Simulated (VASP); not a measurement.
# AlP (F-43m) in VASP: notebook

Runs on AlP. Level: LDA. Tasks: elastic constants.

Everything below comes from runs of VASP 6.6.1. Logs are shortened: lines on timing, memory, paths and dates and some standing lists are left out, and cuts for length are marked.

## 1. The cell of the first run

Symmetry: F-43m, No. 216, cubic system. Conventional cell: a = 5.151 Å, b = 5.151 Å, c = 5.151 Å, α = 90.00°, β = 90.00°, γ = 90.00°. Al (site symmetry -43m) has 4 P at 2.23 Å within 2.9 Å. P (site symmetry -43m) has 4 Al at 2.23 Å within 2.9 Å.

## 2. Elastic constants, LDA

File INCAR:

```
SYSTEM = AlP
PREC     = Accurate       ! precision mode
ENCUT    = 500            ! plane-wave cutoff, eV
EDIFF    = 1E-8           ! SCF threshold, eV
ISMEAR   = 0              ! smearing method
SIGMA    = 0.01           ! smearing width, eV
LREAL    = .False.        ! projectors in reciprocal space
LASPH    = .True.         ! aspherical terms in the spheres
NELM     = 120            ! most SCF steps
ALGO     = Normal         ! electronic algorithm
ISIF     = 3              ! what is computed and relaxed
LWAVE    = .False.        ! write WAVECAR
LCHARG   = .False.        ! write CHGCAR
GGA      = CA             ! functional
IBRION   = 6              ! ionic algorithm
NFREE    = 2            
POTIM    = 0.015          ! step
NSW      = 1              ! ionic steps
GGA_COMPAT= .False.
```

File KPOINTS:

```
regular mesh
0
Gamma
  8 8 8
  0 0 0
```

File POSCAR:

```
AlP
1.0
    0.0000000000      2.5757021276      2.5757021276
    2.5757021276      0.0000000000      2.5757021276
    2.5757021276      2.5757021276      0.0000000000
Al P
1 1
Direct
    0.0000000000      0.0000000000      0.0000000000
    0.7500000000      0.7500000000      0.7500000000
```

Potentials or basis: VASP PAW LDA potentials, release 64 (Al, P).

Launch:

```bash
$ cat potpaw_LDA.64/Al/POTCAR potpaw_LDA.64/P/POTCAR > POTCAR
$ mpirun -np 1 vasp_std > vasp.out
```

OUTCAR:

```text
SYSTEM = AlP
   PREC = Accurate
   ENCUT = 500
   EDIFF = 1E-8
   ISMEAR = 0
   LREAL = .False.
   LASPH = .True.
   NELM = 120
   ISIF = 3
   GGA = CA
   IBRION = 6
   NFREE = 2
   POTIM = 0.015
   NSW = 1

 ion  position               nearest neighbor table
   1  0.000  0.000  0.000-   2 2.23   2 2.23   2 2.23   2 2.23
   2  0.750  0.750  0.750-   1 2.23   1 2.23   1 2.23   1 2.23

  LATTYP: Found a face centered cubic cell.
 ALAT       =     5.1514042552

  Lattice vectors:

 A1 = (   0.0000000000,   2.5757021276,   2.5757021276)
 A2 = (   2.5757021276,   0.0000000000,   2.5757021276)
 A3 = (   2.5757021276,   2.5757021276,   0.0000000000)

Analysis of symmetry for initial positions (statically):
=====================================================================
 Subroutine PRICEL returns:
 Original cell was already a primitive cell.

 Routine SETGRP: Setting up the symmetry group for a
 face centered cubic supercell.

 Subroutine GETGRP returns: Found 24 space group operations
 (whereof 24 operations were pure point group operations)
 out of a pool of 48 trial point group operations.

The static configuration has the point symmetry T_d .

Analysis of symmetry for dynamics (positions and initial velocities):
=====================================================================
 Subroutine PRICEL returns:
 Original cell was already a primitive cell.

 Routine SETGRP: Setting up the symmetry group for a
 face centered cubic supercell.

 Subroutine GETGRP returns: Found 24 space group operations
 (whereof 24 operations were pure point group operations)
 out of a pool of 48 trial point group operations.

The dynamic configuration has the point symmetry T_d .

 Subroutine INISYM returns: Found 24 space group operations
 (whereof 24 operations are pure point group operations),
 and found     1 'primitive' translations

[... 343 lines left out ...]
  band No.  band energies     occupation
      1      -6.4029      2.00000
      2       6.1496      2.00000
      3       6.1941      2.00000
      4       6.2373      2.00000
      5      10.8504      0.00000
      6      10.8823      0.00000
      7      10.8962      0.00000
      8      10.9096      0.00000
[... 243 lines left out ...]
 k-point    24 :      -0.3750    0.2500    0.1250
  band No.  band energies     occupation
      1      -3.8385      2.00000
      2       0.2704      2.00000
      3       3.1582      2.00000
      4       4.3737      2.00000
      5      10.0844      0.00000
      6      10.9327      0.00000
      7      13.5004      0.00000
      8      14.5251      0.00000

 [... further k-points ...]
[... 5 lines left out ...]
  --------------------------------------------------------------------------------------
  -------------------------------------------------------------------------------------
  Total        4.2846405      4.2905378      4.2905378      0.0000000     -0.2511781      0.0000000
  in kB      200.8667575    201.1432230    201.1432230      0.0000000    -11.7753917      0.0000000
  external PRESSURE =     201.0510678 kB  Pullay stress =       0.0000000 kB
[... 17 lines left out ...]
  FREE ENERGIE OF THE ION-ELECTRON SYSTEM (eV)
  ---------------------------------------------------
  free  energy   TOTEN  =       -11.0831300633 eV

  energy  without entropy=      -11.0831300633  energy(sigma->0) =      -11.08313006

 INTERNAL STRAIN TENSORS FROM STRAINED CELLS
 ============================================

 INTERNAL STRAIN TENSOR FOR ION    1 for displacements in x,y,z  (eV/Angst):
          X           Y           Z          XY          YZ          ZX
  --------------------------------------------------------------------------------
  x     0.00000    -0.00000     0.00000     0.00000   -16.75357     0.00000
  y    -0.00000    -0.00000     0.00000     0.00000     0.00000   -16.75374
  z     0.00000    -0.00000     0.00000   -16.75309     0.00000     0.00000

 INTERNAL STRAIN TENSORS FROM DISPLACED ATOMS
 ============================================

 INTERNAL STRAIN TENSOR FOR ION    1 for displacements in x,y,z  (eV/Angst):
          X           Y           Z          XY          YZ          ZX
  --------------------------------------------------------------------------------
  x     0.00000    -0.00000    -0.00000     0.00000   -16.75277     0.00000
  y    -0.00000     0.00000    -0.00000     0.00000     0.00000   -16.75277
  z    -0.00000    -0.00000     0.00000   -16.75277     0.00000     0.00000

 INTERNAL STRAIN TENSOR FOR ION    2 for displacements in x,y,z  (eV/Angst):
          X           Y           Z          XY          YZ          ZX
  --------------------------------------------------------------------------------
  x     0.00000    -0.00000    -0.00000     0.00000    16.75665     0.00000
  y    -0.00000     0.00000    -0.00000     0.00000     0.00000    16.75665
  z    -0.00000    -0.00000     0.00000    16.75665     0.00000     0.00000

 Eigenvectors and eigenvalues of the dynamical matrix
 ----------------------------------------------------

   1 f  =   15.976900 THz   100.385825 2PiTHz  532.932031 cm-1    66.075121 meV
             X         Y         Z           dx          dy          dz
      0.000000  0.000000  0.000000    -0.000000   -0.731059    0.000000
      3.863553  3.863553  3.863553    -0.000000    0.682314    0.000000
[... 21 lines left out ...]
   6 f/i=    0.000024 THz     0.000150 2PiTHz    0.000799 cm-1     0.000099 meV
             X         Y         Z           dx          dy          dz
      0.000000  0.000000  0.000000     0.680609   -0.047662    0.007217
      3.863553  3.863553  3.863553     0.729232   -0.051067    0.007733

--------------------------------------------------------------------------------------------------------

 ELASTIC MODULI CONTR FROM IONIC RELAXATION (kBar)
 Direction    XX          YY          ZZ          XY          YZ          ZX
 --------------------------------------------------------------------------------
 XX          -0.0000     -0.0000     -0.0000      0.0000      0.0000      0.0000
 YY          -0.0000     -0.0000     -0.0000      0.0000      0.0000      0.0000
 ZZ          -0.0000     -0.0000     -0.0000      0.0000      0.0000      0.0000
 XY           0.0000      0.0000      0.0000   -873.8146      0.0000      0.0000
 YZ           0.0000      0.0000      0.0000      0.0000   -873.8146      0.0000
 ZX           0.0000      0.0000      0.0000      0.0000      0.0000   -873.8146
 --------------------------------------------------------------------------------

 TOTAL ELASTIC MODULI (kBar)
 Direction    XX          YY          ZZ          XY          YZ          ZX
 --------------------------------------------------------------------------------
 XX        1763.9269   1291.5839   1291.5839     -0.0000     -0.0000     -0.0000
 YY        1291.5839   1763.9269   1291.5839     -0.0000     -0.0000      0.0000
 ZZ        1291.5839   1291.5839   1763.9269     -0.0000      0.0000      0.0000
 XY          -0.0000     -0.0000     -0.0000    567.0582      0.0000      0.0000
 YZ          -0.0000     -0.0000      0.0000      0.0000    567.0582      0.0000
 ZX          -0.0000      0.0000      0.0000      0.0000      0.0000    567.0582
 --------------------------------------------------------------------------------
```

It took 4.6 min on 1 thread of Intel Xeon 6975P-C, shared host; peak memory 0.21 GiB.

Results:

```yaml
Elastic_constants_C11_C12_C44: 196, 149, 57 GPa
Voigt_bulk_modulus: 165 GPa
Highest_phonon_frequency_at_Γ_LO-TO_splitting_left_out: 533 cm⁻¹
```

Phonon frequencies in cm⁻¹ (negative: imaginary):
```
              q point        frequencies
(0.000, 0.000, 0.000)  0 0 0 533 533 533
```

Elastic tensor in Voigt notation (GPa, in the Cartesian axes of the cell as first typed):
```
196 149 149   0   0   0
149 196 149   0   0   0
149 149 196   0   0   0
  0   0   0  57   0   0
  0   0   0   0  57   0
  0   0   0   0   0  57
```

Clamped-ion elastic tensor (GPa):
```
196 149 149   0   0   0
149 196 149   0   0   0
149 149 196   0   0   0
  0   0   0 144   0   0
  0   0   0   0 144   0
  0   0   0   0   0 144
```

Pressure term: the cell is under a pressure of 20.1 GPa, the mean of the first three numbers on the first "in kB" line of OUTCAR. That line isn't among those quoted here. By the convention of its IBRION = 6 tables, VASP leaves the pressure out of the nine constants of the upper-left block (C11, C12, …, C33). The slopes of stress against strain, which give the moduli and decide stability, include it. So 20.1 GPa was added to those nine, and the others, such as C44, are unchanged. That makes C11 196 GPa in place of 176, and the Voigt bulk modulus 165 GPa in place of 145. The table in the OUTCAR excerpt is as VASP printed it.

Caveat: the cell is under stress, which shifts elastic constants.

## 3. Elastic constants, LDA

File INCAR:

```
PREC     = Accurate       # precision mode
ENCUT    = 500            # plane-wave cutoff, eV
EDIFF    = 1E-8           # SCF threshold, eV
ISMEAR   = 0              # smearing method
SIGMA    = 0.01           # smearing width, eV
LREAL    = False          # projectors in reciprocal space
LASPH    = True           # aspherical terms in the spheres
NELM     = 120            # most SCF steps
ALGO     = Normal         # electronic algorithm
ISIF     = 3              # what is computed and relaxed
LWAVE    = False          # write WAVECAR
LCHARG   = False          # write CHGCAR
NBANDS   = 11             # bands
IBRION   = 6              # ionic algorithm
NFREE    = 2            
POTIM    = 0.015          # step
NSW      = 1              # ionic steps
GGA_COMPAT= False
```

File KPOINTS:

```
regular mesh
0
Gamma
  8 8 8
```

POSCAR is that of step 2.

Potentials or basis: VASP PAW LDA potentials, release 64 (Al, P).

Launch:

```bash
$ cat potpaw_LDA.64/Al/POTCAR potpaw_LDA.64/P/POTCAR > POTCAR
$ mpirun -np 1 vasp_std > vasp.out
```

Wall time 5.6 min (1 thread of Intel Xeon 6975P-C, shared host); peak memory 0.21 GiB.

The run converged. Its results:

| Property | Result |
| --- | --- |
| Elastic constants C11, C12, C44 | 196, 149, 57 GPa |
| Voigt bulk modulus | 165 GPa |
| Highest phonon frequency at Γ, LO-TO splitting left out | 533 cm⁻¹ |

Phonon frequencies in cm⁻¹ (negative: imaginary):
```
              q point        frequencies
(0.000, 0.000, 0.000)  0 0 0 533 533 533
```

Elastic tensor in Voigt notation (GPa, in the Cartesian axes of the cell as first typed):
```
196 149 149   0   0   0
149 196 149   0   0   0
149 149 196   0   0   0
  0   0   0  57   0   0
  0   0   0   0  57   0
  0   0   0   0   0  57
```

Clamped-ion elastic tensor (GPa):
```
196 149 149   0   0   0
149 196 149   0   0   0
149 149 196   0   0   0
  0   0   0 144   0   0
  0   0   0   0 144   0
  0   0   0   0   0 144
```

Pressure term: here the cell is under a pressure of 20.1 GPa, so 20.1 GPa was added to the nine constants of the upper-left block (C11, C12, …, C33). That makes C11 196 GPa in place of 176, and the Voigt bulk modulus 165 GPa in place of 145.

Caveat: the cell is under stress, which shifts elastic constants.

[end of part 1 of 2]
